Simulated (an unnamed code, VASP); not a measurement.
# One calculation of BaTiO3, two programs

INCAR

```
PREC = Accurate
ENCUT = 1000
EDIFF = 1E-8
ISMEAR = -1
SIGMA = 0.03
LREAL = False
LASPH = True
NELM = 120
ALGO = Normal
ISIF = 2
LWAVE = False
LCHARG = False
GGA = PS
LEFG = True
NBANDS = 28
GGA_COMPAT = False
```

Contents of KPOINTS:

```
regular mesh
0
Gamma
  7 7 7
```

File POSCAR:

```
BaTiO3
1.0
    4.0782473671      0.0000000000      0.0000000000
    0.0000000000      4.0782473671      0.0000000000
    0.0000000000      0.0000000000      4.0968043205
Ba Ti O
1 1 3
Direct
    0.0000000000      0.0000000000      0.0000000000
    0.5000000000      0.5000000000      0.5000000000
    0.5000000000      0.5000000000      0.0000000000
    0.5000000000      0.0000000000      0.5000000000
    0.0000000000      0.5000000000      0.5000000000
```

Input for the unnamed code:

```yaml
crystal:
  lattice:
    - [4.0782473671, 0.0, 0.0]
    - [0.0, 4.0782473671, 0.0]
    - [0.0, 0.0, 4.0968043205]
  atoms:
    - { symbol: Ba, position: [0.0, 0.0, 0.0] }
    - { symbol: Ti, position: [0.5, 0.5, 0.5] }
    - { symbol: O, position: [0.5, 0.5, 0.0] }
    - { symbol: O, position: [0.5, 0.0, 0.5] }
    - { symbol: O, position: [0.0, 0.5, 0.5] }
kpoints:
  mp_grid: { grid: [7, 7, 7] }
scf:
  occupations: { method: fermi_dirac, width: 0.03 }
hamiltonian:
  xc: pbesol
  pseudopotentials: { kind: paw }
output:
  forces: true
  stress: true
  eigenvalues: true
  efg: { contact_densities: true }
  write_density: true
  write_potential: true
  elf: true
  volumetric_format: npy
```

Change from the starting cell: volume scaled by 1.06, PAW files.

Alike in both runs: task electric field gradients; functional PBEsol; k mesh 7 × 7 × 7; occupations fermi-dirac, width 0.03 eV; no spin polarisation.

|  | VASP | unnamed code |
| --- | --- | --- |
| version | VASP 6.6.1 | unnamed code |
| potentials or method | VASP PAW PBE potentials, release 64 (Ba_sv, Ti_sv, O_h) | PAW with the unnamed code's default frozen-core files, scalar-relativistic |
| plane-wave cutoff (eV) | 1000 | 420 |
| valence electrons in the cell | 40 | 40 |

|  | VASP | unnamed code | unnamed code less VASP |
| --- | --- | --- | --- |
| gap on the k mesh at the Fermi level (eV) | 1.64 | 1.70 | +0.055 |
| size of Vzz on the site where it differs most (V/Å²) | 27.4 | 28.3 | +0.83 |

VASP's potentials were made for PBE, not for PBEsol.

Spin-orbit coupling is off throughout.

Run times:

- unnamed code: 4.4 s of wall time on 2 threads of an Arm Neoverse V2, started by `dft run input.yaml --threads 2 --pin off --max-ram 8192MiB --backend cpu --events-out ev --progress --plain --runs-dir out`.

Each time is that of a single run on a shared host, so it is rough. A time includes anything else that the run computed. The unnamed code was a development build. These times show the scale of the cost.
